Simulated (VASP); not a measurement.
Crystal: Al4Sn3.

```
Al Sn
1.0
     5.19083    0.00000    0.00000
     0.00000    5.19083    0.00000
     0.00000    0.00000    5.19083
Al Sn
4 3
Cartesian
  0.0000 0.0000 0.0000
  0.0000 2.5954 2.5954
  2.5954 0.0000 2.5954
  2.5954 2.5954 0.0000
  2.5954 0.0000 0.0000
  0.0000 2.5954 0.0000
  0.0000 0.0000 2.5954
```

The cell was generated, and may not be a known phase.

| Property | Result |
| --- | --- |
| Program | VASP 6.6.1 |
| Task | relaxation of cell and atoms |
| Functional | PBE |
| Potentials or basis | VASP PAW PBE potentials, release 64 (Al, Sn_d) |
| Cutoff | 500 eV |
| k mesh | 3 × 3 × 3 |
| Occupations | gaussian, width 0.2 eV |
| Spin | no spin polarisation |

At the start: pressure 23.6 GPa; volume 19.98 Å³/atom.

Q: How do energy, volume and symmetry change on relaxing?

A: Over 3 steps the energy falls by 399.4 meV/atom and the volume is 26.79 Å³/atom (+34.1 %); space group Pm-3m (No. 221, to 0.1 Å) before and after.

Step by step:
| step | energy change (eV) | largest force (eV/Å) | pressure (GPa) | volume (Å³) |
| --- | --- | --- | --- | --- |
| 1 | 0.0000 | 0.0000 | 23.58 | 139.87 |
| 2 | -2.5646 | 0.0000 | -3.52 | 208.24 |
| 3 | -2.7957 | 0.0000 | 0.34 | 187.53 |

Final structure:
```
CELL_PARAMETERS angstrom
5.72387 0.00000 0.00000
0.00000 5.72387 0.00000
0.00000 0.00000 5.72387
ATOMIC_POSITIONS crystal
Al 0.00000 0.00000 0.00000
Al 0.00000 0.50000 0.50000
Al 0.50000 0.00000 0.50000
Al 0.50000 0.50000 0.00000
Sn 0.50000 0.00000 0.00000
Sn 0.00000 0.50000 0.00000
Sn 0.00000 0.00000 0.50000
```

Caveat: the k points lie up to 0.37 Å⁻¹ apart in the final cell, too coarse for converged energies and pressures of a metal; the volume moved by over 15 % at a fixed basis, so the end points are rough.

The PBE cell relaxation behind this (7 atoms in its input) needed 66 s (wall time) on one MPI rank of Intel Xeon 8481C. The command was `mpirun -np 1 vasp_std > vasp.out`. The host was shared with other jobs, which can slow a run.
